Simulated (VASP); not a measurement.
# PbSe (Fm-3m) in VASP: further runs, part 2 of 2

VASP 6.6.1.

**3. Single point, LDA**

The input, INCAR:

```
PREC = Accurate ; ENCUT = 500
EDIFF = 1E-6 ; ISMEAR = 0
SIGMA = 0.01 ; LREAL = False
LASPH = True ; NELM = 120
ALGO = Normal ; ISIF = 2
LWAVE = False ; LCHARG = False
GGA = CA ; NBANDS = 17
GGA_COMPAT = False
```

The input, KPOINTS:

```
Automatic mesh
0
Gamma
  10 10 10
```

The input, POSCAR:

```
PbSe
1.0
    0.0000000000      3.0210732286      3.0210732286
    3.0210732286      0.0000000000      3.0210732286
    3.0210732286      3.0210732286      0.0000000000
Pb Se
1 1
Direct
    0.0000000000      0.0000000000      0.0000000000
    0.5000000000      0.5000000000      0.5000000000
```

Potentials or basis: VASP PAW LDA potentials, release 64 (Pb_d, Se).

Started as:

```
$ cat potpaw_LDA.64/Pb_d/POTCAR potpaw_LDA.64/Se/POTCAR > POTCAR
$ mpirun -np 1 vasp_std > vasp.out
```

OUTCAR:

```text
PREC = Accurate
   ENCUT = 500
   EDIFF = 1E-6
   ISMEAR = 0
   LREAL = False
   LASPH = True
   NELM = 120
   ISIF = 2
   GGA = CA

 ion  position               nearest neighbor table
   1  0.000  0.000  0.000-   2 3.02   2 3.02   2 3.02   2 3.02   2 3.02   2 3.02
   2  0.500  0.500  0.500-   1 3.02   1 3.02   1 3.02   1 3.02   1 3.02   1 3.02

  LATTYP: Found a face centered cubic cell.
 ALAT       =     6.0421464572

  Lattice vectors:

 A1 = (   0.0000000000,   3.0210732286,   3.0210732286)
 A2 = (   3.0210732286,   0.0000000000,   3.0210732286)
 A3 = (   3.0210732286,   3.0210732286,   0.0000000000)

Analysis of symmetry for initial positions (statically):
=====================================================================
 Subroutine PRICEL returns:
 Original cell was already a primitive cell.

 Routine SETGRP: Setting up the symmetry group for a
 face centered cubic supercell.

 Subroutine GETGRP returns: Found 48 space group operations
 (whereof 48 operations were pure point group operations)
 out of a pool of 48 trial point group operations.

The static configuration has the point symmetry O_h .

[... 159 lines left out ...]

 E-fermi :   5.4612     XC(G=0): -10.0214

 val. band max:        5.4478699479   @ k =   0.5000   0.0000   0.0000
 cond. band min:       5.4744582167   @ k =   0.5000   0.0000   0.0000
 fundamental gap:      0.0265882688
 Fermi energy:         5.4611640829

 k-point     1 :       0.0000    0.0000    0.0000
  band No.  band energies     occupation
      1     -11.4443      2.00000
      2     -11.4443      2.00000
      3     -11.4402      2.00000
      4     -11.4402      2.00000
      5     -11.4402      2.00000
      6      -8.5437      2.00000
[... 457 lines left out ...]
      4     -11.4001      2.00000
      5     -11.3973      2.00000
      6      -7.3412      2.00000
[... 9 lines left out ...]
     16      16.1866      0.00000
     17      16.9129      0.00000

 [... further k-points ...]

------------------------ aborting loop because EDIFF is reached ----------------------------------------

  FORCE on cell =-STRESS in cart. coord.  units (eV):
  Direction    XX          YY          ZZ          XY          YZ          ZX
  --------------------------------------------------------------------------------------
  -------------------------------------------------------------------------------------
  Total        0.0391780      0.0391780      0.0391780     -0.0000000      0.0000000      0.0000000
  in kB        1.1382550      1.1382550      1.1382550     -0.0000000      0.0000000      0.0000000
  external PRESSURE =       1.1382550 kB  Pullay stress =       0.0000000 kB

 VOLUME and BASIS-vectors are now :
 -----------------------------------------------------------------------------
  energy-cutoff  :      500.00
  volume of cell :       55.15
      direct lattice vectors                 reciprocal lattice vectors
     0.000000000  3.021073229  3.021073229    -0.165504098  0.165504098  0.165504098
     3.021073229  0.000000000  3.021073229     0.165504098 -0.165504098  0.165504098
     3.021073229  3.021073229  0.000000000     0.165504098  0.165504098 -0.165504098

 POSITION                                       TOTAL-FORCE (eV/Angst)
 -----------------------------------------------------------------------------------
      0.00000      0.00000      0.00000         0.000000     -0.000000     -0.000000
      3.02107      3.02107      3.02107        -0.000000      0.000000      0.000000
 -----------------------------------------------------------------------------------
    total drift:                                0.000000     -0.000000     -0.000000

  FREE ENERGIE OF THE ION-ELECTRON SYSTEM (eV)
  ---------------------------------------------------
  free  energy   TOTEN  =        -9.4570226660 eV

  energy  without entropy=       -9.4570149575  energy(sigma->0) =       -9.45701881
```

OSZICAR:

```text
N       E                     dE             d eps       ncg     rms          rms(c)
DAV:   1     0.157136297557E+03    0.15714E+03   -0.93860E+03  1622   0.116E+03
DAV:   2     0.180027622334E+01   -0.15534E+03   -0.15016E+03  1690   0.305E+02
DAV:   3    -0.945274598990E+01   -0.11253E+02   -0.10985E+02  2073   0.886E+01
DAV:   4    -0.971429404947E+01   -0.26155E+00   -0.26132E+00  1953   0.149E+01
DAV:   5    -0.972310538648E+01   -0.88113E-02   -0.88108E-02  2326   0.272E+00    0.289E+00
DAV:   6    -0.946858910742E+01    0.25452E+00   -0.62137E-01  2478   0.573E+00    0.168E+00
DAV:   7    -0.945869381522E+01    0.98953E-02   -0.90175E-02  1944   0.149E+00    0.862E-01
DAV:   8    -0.945729769751E+01    0.13961E-02   -0.82655E-03  2028   0.963E-01    0.104E-01
DAV:   9    -0.945702312358E+01    0.27457E-03   -0.18474E-03  2410   0.391E-01    0.417E-02
DAV:  10    -0.945702382900E+01   -0.70543E-06   -0.11748E-04  1862   0.646E-02    0.135E-02
DAV:  11    -0.945702283341E+01    0.99559E-06   -0.14874E-05  2240   0.362E-02    0.627E-03
DAV:  12    -0.945702266601E+01    0.16740E-06   -0.10165E-06  1163   0.140E-02
   1 F= -.94570227E+01 E0= -.94570188E+01  d E =-.770848E-05
```

It took 41 s on 1 thread of Intel Xeon 8481C, shared host; peak memory 0.18 GiB.

Results:

| Property | Result |
| --- | --- |
| Free energy | -9.4570 eV |
| Pressure | 0.1 GPa |
| Band gap on the k mesh | 0.03 eV |

Caveat: spin-orbit coupling is left out, which moves the levels of the heavy elements.

**4. Single point, LDA**

The input, INCAR:

```
SYSTEM = PbSe
PREC = Accurate
ENCUT = 500
EDIFF = 1E-6
ISMEAR = 0
SIGMA = 0.1
LREAL = .False.
LASPH = .True.
NELM = 120
ALGO = Normal
ISIF = 2
LWAVE = .False.
LCHARG = .False.
GGA = CA
NBANDS = 17
GGA_COMPAT = .False.
```

The input, KPOINTS:

```
Automatic mesh
0
Gamma
  12 12 12
  0 0 0
```

The input, POSCAR:

```
PbSe
1.0
    0.0000000000      3.0204942961      3.0204942961
    3.0204942961      0.0000000000      3.0204942961
    3.0204942961      3.0204942961      0.0000000000
Pb Se
1 1
Direct
    0.0000000000      0.0000000000      0.0000000000
    0.5000000000      0.5000000000      0.5000000000
```

Potentials or basis: VASP PAW LDA potentials, release 64 (Pb_d, Se).

Started as:

```
$ cat potpaw_LDA.64/Pb_d/POTCAR potpaw_LDA.64/Se/POTCAR > POTCAR
$ mpirun -np 1 vasp_std > vasp.out
```

OUTCAR:

```text
SYSTEM = PbSe
   PREC = Accurate
   ENCUT = 500
   EDIFF = 1E-6
   ISMEAR = 0
   LREAL = .False.
   LASPH = .True.
   NELM = 120
   ISIF = 2
   GGA = CA

 ion  position               nearest neighbor table
   1  0.000  0.000  0.000-   2 3.02   2 3.02   2 3.02   2 3.02   2 3.02   2 3.02
   2  0.500  0.500  0.500-   1 3.02   1 3.02   1 3.02   1 3.02   1 3.02   1 3.02

  LATTYP: Found a face centered cubic cell.
 ALAT       =     6.0409885922

  Lattice vectors:

 A1 = (   0.0000000000,   3.0204942961,   3.0204942961)
 A2 = (   3.0204942961,   0.0000000000,   3.0204942961)
 A3 = (   3.0204942961,   3.0204942961,   0.0000000000)

Analysis of symmetry for initial positions (statically):
=====================================================================
 Subroutine PRICEL returns:
 Original cell was already a primitive cell.

 Routine SETGRP: Setting up the symmetry group for a
 face centered cubic supercell.

 Subroutine GETGRP returns: Found 48 space group operations
 (whereof 48 operations were pure point group operations)
 out of a pool of 48 trial point group operations.

The static configuration has the point symmetry O_h .

Analysis of symmetry for dynamics (positions and initial velocities):
[... 162 lines left out ...]
 cond. band min:       5.4803421140   @ k =   0.5000   0.0000   0.0000
 fundamental gap:      0.0248110890
 Fermi energy:         5.4679365689

 k-point     1 :       0.0000    0.0000    0.0000
  band No.  band energies     occupation
      1     -11.4384      2.00000
      2     -11.4384      2.00000
      3     -11.4343      2.00000
      4     -11.4343      2.00000
      5     -11.4343      2.00000
      6      -8.5419      2.00000
[... 457 lines left out ...]
      4     -11.4046      2.00000
      5     -11.3958      2.00000
      6      -7.2378      2.00000
[... 9 lines left out ...]
     16      14.7575      0.00000
     17      16.8448      0.00000

 [... further k-points ...]

------------------------ aborting loop because EDIFF is reached ----------------------------------------

  FORCE on cell =-STRESS in cart. coord.  units (eV):
  Direction    XX          YY          ZZ          XY          YZ          ZX
  --------------------------------------------------------------------------------------
  -------------------------------------------------------------------------------------
  Total        0.0457115      0.0457115      0.0457115      0.0000000      0.0000000     -0.0000000
  in kB        1.3288371      1.3288371      1.3288371      0.0000000      0.0000000     -0.0000000
  external PRESSURE =       1.3288371 kB  Pullay stress =       0.0000000 kB

 VOLUME and BASIS-vectors are now :
 -----------------------------------------------------------------------------
  energy-cutoff  :      500.00
  volume of cell :       55.11
      direct lattice vectors                 reciprocal lattice vectors
     0.000000000  3.020494296  3.020494296    -0.165535820  0.165535820  0.165535820
     3.020494296  0.000000000  3.020494296     0.165535820 -0.165535820  0.165535820
     3.020494296  3.020494296  0.000000000     0.165535820  0.165535820 -0.165535820

 POSITION                                       TOTAL-FORCE (eV/Angst)
 -----------------------------------------------------------------------------------
      0.00000      0.00000      0.00000         0.000000      0.000000     -0.000000
      3.02049      3.02049      3.02049        -0.000000     -0.000000      0.000000
 -----------------------------------------------------------------------------------
    total drift:                                0.000000     -0.000000     -0.000000

  FREE ENERGIE OF THE ION-ELECTRON SYSTEM (eV)
  ---------------------------------------------------
  free  energy   TOTEN  =        -9.4569402974 eV

  energy  without entropy=       -9.4566830875  energy(sigma->0) =       -9.45681169
```

stdout:

```text
POSCAR found type information on POSCAR PbSe
 POSCAR found :  2 types and       2 ions
 scaLAPACK will be used
 LDA part: xc-table for (Slater(with rela. corr.)+CA(PZ))
 , standard interpolation
 POSCAR, INCAR and KPOINTS ok, starting setup
 FFT: planning ... GRIDC
 FFT: planning ... GRID_SOFT
 FFT: planning ... GRID
 WAVECAR not read
 entering main loop
```

Wall time 75 s (1 thread of Intel Xeon 8481C, shared host); peak memory 0.2 GiB.

Results:

- Free energy: -9.4569 eV
- Pressure: 0.1 GPa
- Band gap on the k mesh: 0.02 eV

Caveat: spin-orbit coupling is left out, which moves the levels of the heavy elements. A k mesh can miss the band edges.
